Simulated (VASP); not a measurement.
# Al3BP4 (Pmm2) in VASP: a series of runs

Al3BP4 is run at these levels: PBE; tasks: single point.

All numbers are computed with VASP 6.6.1; they aren't measurements. Logs are shortened: lines on timing, memory, paths and dates and some standing lists are left out, and cuts for length are marked.

### 1 The cell of the first run

The structure is orthorhombic, space group Pmm2 (No. 25). Conventional cell: a = 3.711 Å, b = 7.504 Å, c = 5.292 Å, α = 90.00°, β = 90.00°, γ = 90.00°. Al (site symmetry m) has 4 P at 2.35 to 2.37 Å within 3.1 Å. Al (site symmetry mm2) has 4 P at 2.34 to 2.42 Å within 3.1 Å. B (site symmetry mm2) has 4 P at 2.01 to 2.15 Å within 2.7 Å. Within 2.7 Å of P (site symmetry m) lie 1 B at 2.01 Å and 3 Al at 2.36 to 2.42 Å. Within 3.1 Å of P (site symmetry mm2) lie 4 Al at 2.34 to 2.35 Å. P (site symmetry mm2) has 2 B at 2.15 Å and 2 Al at 2.37 Å within 2.8 Å.

The cell was generated, and may not be a known phase.

### 2 Single point, PBE

INCAR

```
SYSTEM = Al3BP4
PREC = Accurate
ENCUT = 500
EDIFF = 1E-6
ISMEAR = 0
SIGMA = 0.2
LREAL = .FALSE.
LASPH = .TRUE.
NELM = 120
ALGO = Normal
ISIF = 2
LWAVE = .FALSE.
LCHARG = .FALSE.
GGA = PE
NBANDS = 26
GGA_COMPAT = .FALSE.
```

KPOINTS

```
Automatic mesh
0
G
  4 2 3
  0 0 0
```

POSCAR

```
Al3BP4
1.0
    3.7107380713      0.0000000000      0.0000000000
    0.0000000000      7.5039087592      0.0000000000
    0.0000000000      0.0000000000      5.2917843808
Al B P
3 1 4
Direct
    0.0000000000      0.2694424757      1.0017175843
    0.5000000000      0.0000000000      0.4970208851
    0.0000000000      0.7305575243      1.0017175843
    0.5000000000      0.5000000000      0.5112254017
    0.5000000000      0.2794818354      0.7270690689
    0.0000000000      0.0000000000      0.2271637677
    0.5000000000      0.7205181646      0.7270690689
    0.0000000000      0.5000000000      0.3070176190
```

Potentials or basis: VASP PAW PBE potentials, release 64 (Al, B, P).

Command:

```
> cat potpaw_PBE.64/Al/POTCAR potpaw_PBE.64/B/POTCAR potpaw_PBE.64/P/POTCAR > POTCAR
> mpirun -np 1 vasp_std > vasp.out
```

OUTCAR:

```text
SYSTEM = Al3BP4
   PREC = Accurate
   ENCUT = 500
   EDIFF = 1E-6
   ISMEAR = 0
   LREAL = .FALSE.
   LASPH = .TRUE.
   NELM = 120
   ISIF = 2
   GGA = PE

 ion  position               nearest neighbor table
   1  0.000  0.269  0.002-   6 2.35   5 2.36   5 2.36   8 2.37
   2  0.500  0.000  0.497-   6 2.34   6 2.34   7 2.42   5 2.42
   3  0.000  0.731  0.002-   6 2.35   7 2.36   7 2.36   8 2.37
   4  0.500  0.500  0.511-   5 2.01   7 2.01   8 2.15   8 2.15
   5  0.500  0.279  0.727-   4 2.01   1 2.36   1 2.36   2 2.42
   6  0.000  0.000  0.227-   2 2.34   2 2.34   3 2.35   1 2.35
   7  0.500  0.721  0.727-   4 2.01   3 2.36   3 2.36   2 2.42
   8  0.000  0.500  0.307-   4 2.15   4 2.15   1 2.37   3 2.37

  LATTYP: Found a simple orthorhombic cell.
 ALAT       =     3.7107380713
 B/A-ratio  =     1.4260732714
 C/A-ratio  =     2.0222146147

  Lattice vectors:

 A1 = (  -3.7107380713,   0.0000000000,   0.0000000000)
 A2 = (   0.0000000000,   0.0000000000,   5.2917843808)
 A3 = (   0.0000000000,   7.5039087592,   0.0000000000)

Analysis of symmetry for initial positions (statically):
=====================================================================
 Subroutine PRICEL returns:
 Original cell was already a primitive cell.

 Routine SETGRP: Setting up the symmetry group for a
 simple orthorhombic supercell.

 Subroutine GETGRP returns: Found  4 space group operations
 (whereof  4 operations were pure point group operations)
 out of a pool of  8 trial point group operations.

The static configuration has the point symmetry C_2v.

Analysis of symmetry for dynamics (positions and initial velocities):
=====================================================================
 Subroutine PRICEL returns:
 Original cell was already a primitive cell.

 Routine SETGRP: Setting up the symmetry group for a
 simple orthorhombic supercell.

 Subroutine GETGRP returns: Found  4 space group operations
 (whereof  4 operations were pure point group operations)
 out of a pool of  8 trial point group operations.

The dynamic configuration has the point symmetry C_2v.

 Subroutine INISYM returns: Found  4 space group operations
 (whereof  4 operations are pure point group operations),
 and found     1 'primitive' translations

----------------------------------------------------------------------------------------

                                     Primitive cell

  volume of cell :     147.3499

  direct lattice vectors                    reciprocal lattice vectors
     3.710738071  0.000000000  0.000000000     0.269488167  0.000000000  0.000000000
     0.000000000  7.503908759  0.000000000     0.000000000  0.133263880  0.000000000
     0.000000000  0.000000000  5.291784381     0.000000000  0.000000000  0.188972174

  length of vectors
     3.710738071  7.503908759  5.291784381     0.269488167  0.133263880  0.188972174

  position of ions in fractional coordinates (direct lattice)
     0.000000000  0.269442476  0.001717584
     0.500000000  0.000000000  0.497020885
     0.000000000  0.730557524  0.001717584
     0.500000000  0.500000000  0.511225402
     0.500000000  0.279481835  0.727069069
     0.000000000  0.000000000  0.227163768
     0.500000000  0.720518165  0.727069069
     0.000000000  0.500000000  0.307017619

  ion indices of the primitive-cell ions
   primitive index   ion index
                 1           1
                 2           2
                 3           3
                 4           4
                 5           5
                 6           6
                 7           7
                 8           8

----------------------------------------------------------------------------------------

 KPOINTS: Automatic mesh

Automatic generation of k-mesh.
 Grid dimensions read from file:
 generate k-points for:    4    2    3

 Generating k-lattice:

  Cartesian coordinates                     Fractional coordinates (reciprocal lattice)
     0.067372042  0.000000000  0.000000000     0.250000000  0.000000000  0.000000000
     0.000000000  0.066631940  0.000000000     0.000000000  0.500000000  0.000000000
     0.000000000  0.000000000  0.062990725     0.000000000  0.000000000  0.333333333

  Length of vectors
     0.067372042  0.066631940  0.062990725

  Shift w.r.t. Gamma in fractional coordinates (k-lattice)
     0.000000000  0.000000000  0.000000000

 Subroutine IBZKPT returns following result:
 ===========================================

 Found     12 irreducible k-points:

 Following reciprocal coordinates:
            Coordinates               Weight
  0.000000  0.000000  0.000000      1.000000
  0.250000  0.000000  0.000000      2.000000
  0.500000  0.000000  0.000000      1.000000
  0.000000  0.500000  0.000000      1.000000
  0.250000  0.500000  0.000000      2.000000
  0.500000  0.500000  0.000000      1.000000
  0.000000  0.000000  0.333333      2.000000
  0.250000  0.000000  0.333333      4.000000
  0.500000  0.000000  0.333333      2.000000
  0.000000  0.500000  0.333333      2.000000
  0.250000  0.500000  0.333333      4.000000
  0.500000  0.500000  0.333333      2.000000
   k-points           NKPTS =     12   k-points in BZ     NKDIM =     12   number of bands    NBANDS=     26
   number of dos      NEDOS =    301   number of ions     NIONS =      8
   total plane-waves  NPLWV =  62720
   dimension x,y,z NGX =    28 NGY =   56 NGZ =   40
   dimension x,y,z NGXF=    56 NGYF=  112 NGZF=   80
   ions per type =               3   1   4
   NGX,Y,Z   is equivalent  to a cutoff of  12.54, 12.41, 12.57 a.u.
   NGXF,Y,Z  is equivalent  to a cutoff of  25.09, 24.81, 25.13 a.u.
 SYSTEM =  Al3BP4
   PREC   = accura    normal or accurate (medium, high low for compatibility)
   ISTART =      0    job   : 0-new  1-cont  2-samecut
   ICHARG =      2    charge: 1-file 2-atom 10-const
   ISPIN  =      1    spin polarized calculation?
   LNONCOLLINEAR =      F non collinear calculations
   LSORBIT =      F    spin-orbit coupling
   LASPH  =      T    aspherical Exc in radial PAW
   ENCUT  =  500.0 eV  36.75 Ry    6.06 a.u.   6.77 13.68  9.65*2*pi/ulx,y,z
   NELM   =    120;   NELMIN=  2; NELMDL= -5     # of ELM steps
   EDIFF  = 0.1E-05   stopping-criterion for ELM
   LREAL  =      F    real-space projection
   EDIFFG = 0.1E-04   stopping-criterion for IOM
   NSW    =      0    number of steps for IOM
   IBRION =     -1    ionic relax: 0-MD 1-quasi-New 2-CG
   NFREE  =      0    steps in history (QN), initial steepest desc. (CG)
   ISIF   =      2    stress and relaxation
   ISYM   =      2    0-nonsym 1-usesym 2-fastsym
   POTIM  = 0.5000    time-step for ionic-motion
   TEBEG  =    0.0;   TEEND  =   0.0 temperature during run
   PSTRESS=    0.0 pullay stress
   NELECT =      32.0000    total number of electrons
   NUPDOWN=      -1.0000    fix difference up-down
   EMIN   =  10.00;   EMAX   =-10.00  energy-range for DOS
   EFERMI =   0.00;   METHOD = LEGACY
   ISMEAR =     0;   SIGMA  =   0.20  broadening in eV -4-tet -1-fermi 0-gaus
   EFERMI_NEDOS =   21; number of points for ismear=-14 and -15
   IALGO  =     38    algorithm
   IMIX   =      4    mixing-type and parameters
     AMIX     =   0.40;   BMIX     =  1.00
     AMIX_MAG =   1.60;   BMIX_MAG =  1.00
  volume/ion in A,a.u.               =      18.42       124.30
  Fermi-wavevector in a.u.,A,eV,Ry     =   0.984030  1.859546 13.174715  0.968314
  Thomas-Fermi vector in A             =   2.115232
   LORBIT       =      0    0 simple, 1 ext, 2 COOP (PROOUT), +10 PAW based schemes
   GGA     = PE    functional components
   LHFCALC =     F    Hartree Fock is set to
   AEXX    =    0.0000 exact exchange contribution
   IVDW    =     0    specifies the selected vdW correction
   LEPSILON=     F    determine dielectric tensor
   LRPA    =     F    only Hartree local field effects (RPA)
 non-spin polarized calculation
 Gauss-broadening in eV      SIGMA  =   0.20
  energy-cutoff  :      500.00
  volume of cell :      147.35
 maximum number of plane-waves:      3756
 NGX is ok and might be reduce to    28

 number of electron      31.9999998 magnetization

 Free energy of the ion-electron system (eV)
  ---------------------------------------------------
  ext. energy  EPLUGINS =         0.00000000
  ---------------------------------------------------
  free energy    TOTEN  =       -42.73204950 eV

  energy without entropy =      -42.73202076  energy(sigma->0) =      -42.73203513

 E-fermi :   5.7483     XC(G=0):  -9.4724

 val. band max:        5.2662213127   @ k =   0.0000   0.0000   0.0000
 cond. band min:       6.2307103375   @ k =   0.0000   0.0000   0.0000
 fundamental gap:      0.9644890248
 Fermi energy:         5.7482824577

 k-point     1 :       0.0000    0.0000    0.0000
  band No.  band energies     occupation
      1      -7.3862      2.00000
      2      -5.4500      2.00000
      3      -5.3099      2.00000
      4      -4.3667      2.00000
      5      -1.2289      2.00000
      6      -0.0251      2.00000
[... 18 lines left out ...]
     25      10.8381      0.00000
     26      11.0528      0.00000

 k-point     2 :       0.2500    0.0000    0.0000
  band No.  band energies     occupation
      1      -6.8849      2.00000
      2      -5.0355      2.00000
      3      -4.9302      2.00000
      4      -4.4293      2.00000
      5      -1.2037      2.00000
      6      -0.0543      2.00000
[... 18 lines left out ...]
     25       9.9866      0.00000
     26      10.9666      0.00000

 k-point     3 :       0.5000    0.0000    0.0000
  band No.  band energies     occupation
      1      -5.7999      2.00000
      2      -5.2842      2.00000
      3      -4.4186      2.00000
      4      -4.3891      2.00000
      5      -1.5909      2.00000
      6      -0.4095      2.00000
[... 224 lines left out ...]
 k-point    11 :       0.2500    0.5000    0.3333
  band No.  band energies     occupation
      1      -6.4122      2.00000
      2      -5.5140      2.00000
      3      -4.9209      2.00000
      4      -4.7361      2.00000
      5      -0.9329      2.00000
      6       0.1317      2.00000
[... 18 lines left out ...]
     25      10.6662      0.00000
     26      11.0912      0.00000

 k-point    12 :       0.5000    0.5000    0.3333
  band No.  band energies     occupation
      1      -5.5835      2.00000
      2      -4.9145      2.00000
      3      -4.6760      2.00000
      4      -4.6515      2.00000
      5      -1.4790      2.00000
      6      -0.7155      2.00000
[... 18 lines left out ...]
     25      11.2585      0.00000
     26      11.3700      0.00000

------------------------ aborting loop because EDIFF is reached ----------------------------------------

  FORCE on cell =-STRESS in cart. coord.  units (eV):
  Direction    XX          YY          ZZ          XY          YZ          ZX
  --------------------------------------------------------------------------------------
  -------------------------------------------------------------------------------------
  Total       -0.1807262     -0.1202721     -0.0780469      0.0000000      0.0000000      0.0000000
  in kB       -1.9650868     -1.3077519     -0.8486255      0.0000000      0.0000000      0.0000000
  external PRESSURE =      -1.3738214 kB  Pullay stress =       0.0000000 kB

 VOLUME and BASIS-vectors are now :
 -----------------------------------------------------------------------------
  energy-cutoff  :      500.00
  volume of cell :      147.35
      direct lattice vectors                 reciprocal lattice vectors
     3.710738071  0.000000000  0.000000000     0.269488167  0.000000000  0.000000000
     0.000000000  7.503908759  0.000000000     0.000000000  0.133263880  0.000000000
     0.000000000  0.000000000  5.291784381     0.000000000  0.000000000  0.188972174

 POSITION                                       TOTAL-FORCE (eV/Angst)
 -----------------------------------------------------------------------------------
      0.00000      2.02187      0.00909        -0.000000     -0.028169     -0.009291
      1.85537      0.00000      2.63013        -0.000000      0.000000      0.006293
      0.00000      5.48204      0.00909        -0.000000      0.028169     -0.009291
      1.85537      3.75195      2.70529        -0.000000      0.000000      0.004601
      1.85537      2.09721      3.84749         0.000000      0.000848      0.015575
      0.00000      0.00000      1.20210        -0.000000      0.000000     -0.031889
      1.85537      5.40670      3.84749        -0.000000     -0.000848      0.015575
      0.00000      3.75195      1.62467        -0.000000      0.000000      0.008427
 -----------------------------------------------------------------------------------
    total drift:                               -0.000000      0.000000     -0.000655

  FREE ENERGIE OF THE ION-ELECTRON SYSTEM (eV)
  ---------------------------------------------------
  free  energy   TOTEN  =       -42.7320495007 eV

  energy  without entropy=      -42.7320207635  energy(sigma->0) =      -42.73203513
```

It took 47 s on 1 thread of Intel Xeon 8481C, shared host; peak memory 0.24 GiB.

Results:

```
Free energy            : -42.7320 eV
Pressure               : -0.1 GPa
Largest force          : 0.032 eV/Å
Band gap on the k mesh : 0.96 eV
```

Forces on the atoms (eV/Å):
```
Al   0.000 -0.028 -0.009
Al   0.000  0.000  0.006
Al   0.000  0.028 -0.009
B    0.000  0.000  0.005
P    0.000  0.001  0.016
P    0.000  0.000 -0.032
P    0.000 -0.001  0.016
P    0.000  0.000  0.008
```

Stress tensor (GPa, compression positive):
```
-0.20  0.00  0.00
 0.00 -0.13  0.00
 0.00  0.00 -0.08
```

Caveat: the k points lie up to 0.42 Å⁻¹ apart. A k mesh can miss the band edges.

### 3 Single point, PBE

INCAR

```
ALGO = Normal
EDIFF = 1E-6
ENCUT = 500
GGA = PE
GGA_COMPAT = F
ISIF = 2
ISMEAR = 0
LASPH = T
LCHARG = F
LREAL = F
LWAVE = F
NBANDS = 26
NELM = 120
PREC = Accurate
SIGMA = 0.1
```

KPOINTS

```
k-points
0
Gamma
  6 2 4
```

Changes to POSCAR since step 2:

```diff
@@ -8,5 +8,5 @@
 Direct
-    0.0000000000      0.2694424757      1.0017175843
+    0.0000000000      0.2694424757      0.0017175843
     0.5000000000      0.0000000000      0.4970208851
-    0.0000000000      0.7305575243      1.0017175843
+    0.0000000000      0.7305575243      0.0017175843
     0.5000000000      0.5000000000      0.5112254017
```

Potentials or basis: VASP PAW PBE potentials, release 64 (Al, B, P).

Command:

```
> cat potpaw_PBE.64/Al/POTCAR potpaw_PBE.64/B/POTCAR potpaw_PBE.64/P/POTCAR > POTCAR
> mpirun -np 1 vasp_std > vasp.out
```

It took 1.8 min on 1 thread of Intel Xeon 8481C, shared host; peak memory 0.27 GiB.

The run converged. Its results:

```yaml
Free_energy: -42.8024 eV
Pressure: -0.2 GPa
Largest_force: 0.049 eV/Å
Band_gap_on_the_k_mesh: 0.97 eV
```

Forces in eV/Å, atoms in the order of the input:
```
Al   0.000 -0.029  0.000
Al   0.000  0.000  0.015
Al   0.000  0.029  0.000
B    0.000  0.000  0.013
P    0.000 -0.005  0.022
P    0.000  0.000 -0.049
P    0.000  0.005  0.022
P    0.000  0.000 -0.023
```

Stress tensor (GPa, compression positive):
```
-0.79  0.00  0.00
 0.00 -0.06  0.00
 0.00  0.00  0.17
```

Levels at points of the mesh, in eV from the valence-band top:
```
           k point  band 13  band 14  band 15  band 16  band 17  band 18  band 19  band 20
(0.00, 0.00, 0.00)    -0.80    -0.23    -0.22     0.00     0.97     1.46     2.98     3.41
(0.50, 0.00, 0.00)    -2.56    -2.40    -1.50    -0.99     1.10     1.38     1.87     2.15
(0.00, 0.50, 0.00)    -1.69    -1.13    -0.26    -0.15     1.26     2.47     3.33     3.71
(0.50, 0.50, 0.00)    -2.80    -2.37    -2.36    -2.02     2.40     2.61     2.69     2.71
(0.00, 0.00, 0.50)    -1.22    -0.91    -0.88    -0.71     1.28     2.06     2.93     3.05
(0.50, 0.00, 0.50)    -1.55    -1.19    -1.12    -0.84     1.94     2.70     3.60     3.74
(0.00, 0.50, 0.50)    -1.16    -1.10    -0.93    -0.92     1.87     3.24     3.42     3.87
(0.50, 0.50, 0.50)    -1.98    -1.96    -1.95    -1.90     2.89     3.46     3.62     3.78
```

A k mesh can miss the band edges.
